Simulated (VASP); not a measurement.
Wanted: the native input for a VASP 6.6.1 run.

```yaml
Task: single point
Functional: r2SCAN
Potentials_or_basis: VASP PAW PBE potentials, release 64 (Si, O)
Cutoff: 520 eV
k_mesh: 6 × 6 × 4
Occupations: gaussian, width 0.02 eV
Spin: no spin polarisation
Dipole_correction: no
Further_INCAR_settings: ALGO = Normal; EDIFF = 1e-06; NBANDS = 44
```

Crystal: SiO2.

```xyz
12
Lattice="5.2700 0.0000 0.0000 -2.6350 4.5640 0.0000 0.0000 0.0000 8.5967" Properties=species:S:1:pos:R:3 pbc="T T T"
Si    2.6350    1.5213    8.0603
Si    2.6350    1.5213    4.8348
Si    0.0000    3.0426    0.5365
Si    0.0000    3.0426    3.7619
O    -1.3106    2.2700    0.0000
O     1.3106    2.2700    4.2984
O     2.6489    0.0000    4.2984
O     1.3244    2.2940    0.0000
O    -1.3244    2.2940    4.2984
O     2.6350    1.5213    6.4475
O     0.0000    3.0426    2.1492
O     2.6211    0.0000    0.0000
```

These files were run (other wordings do the same):

POSCAR

```
SiO2
1.0
    5.2700044237      0.0000000000      0.0000000000
   -2.6350022118      4.5639577090      0.0000000000
    0.0000000000      0.0000000000      8.5967169197
Si O
4 8
Direct
    0.6666666667      0.3333333333      0.9375973591
    0.6666666667      0.3333333333      0.5624026409
    0.3333333333      0.6666666667      0.0624026409
    0.3333333333      0.6666666667      0.4375973591
    0.0000000000      0.4973646562      0.0000000000
    0.4973646562      0.4973646562      0.5000000000
    0.5026353438      0.0000000000      0.5000000000
    0.5026353438      0.5026353438      0.0000000000
    0.0000000000      0.5026353438      0.5000000000
    0.6666666667      0.3333333333      0.7500000000
    0.3333333333      0.6666666667      0.2500000000
    0.4973646562      0.0000000000      0.0000000000
```

INCAR.step1

```
PREC = Accurate
ENCUT = 520
ISMEAR = 0
SIGMA = 0.02
LREAL = False
LASPH = True
NELM = 80
NBANDS = 44
GGA = PE
ALGO = Normal
EDIFF = 1E-4
LWAVE = True
LCHARG = False
```

INCAR.step2

```
PREC = Accurate
ENCUT = 520
EDIFF = 1E-6
ISMEAR = 0
SIGMA = 0.02
LREAL = False
LASPH = True
NELM = 80
ALGO = Normal
ISIF = 2
LWAVE = False
LCHARG = False
METAGGA = R2SCAN
LMIXTAU = True
NBANDS = 44
ISTART = 1
```

KPOINTS

```
Automatic mesh
0
Gamma
  6 6 4
```

Potentials or basis: VASP PAW PBE potentials, release 64 (Si, O).

Launch:

```bash
$ cat potpaw_PBE.64/Si/POTCAR potpaw_PBE.64/O/POTCAR > POTCAR
$ cp INCAR.step1 INCAR
$ mpirun -np 1 vasp_std > vasp.out
$ cp INCAR.step2 INCAR
$ mpirun -np 1 vasp_std > vasp.out
```

It gave:

The pressure is -3.0 GPa. The largest force is 0.005 eV/Å. The band gap on the k mesh is 6.00 eV.

Caveat: the PAW data sets were made with another functional, which shifts forces and pressure a little.

It took 6 min on 1 thread of Intel(R) Xeon(R) 6975P-C (Granite Rapids), on a shared host, peak memory 0.41 GiB.
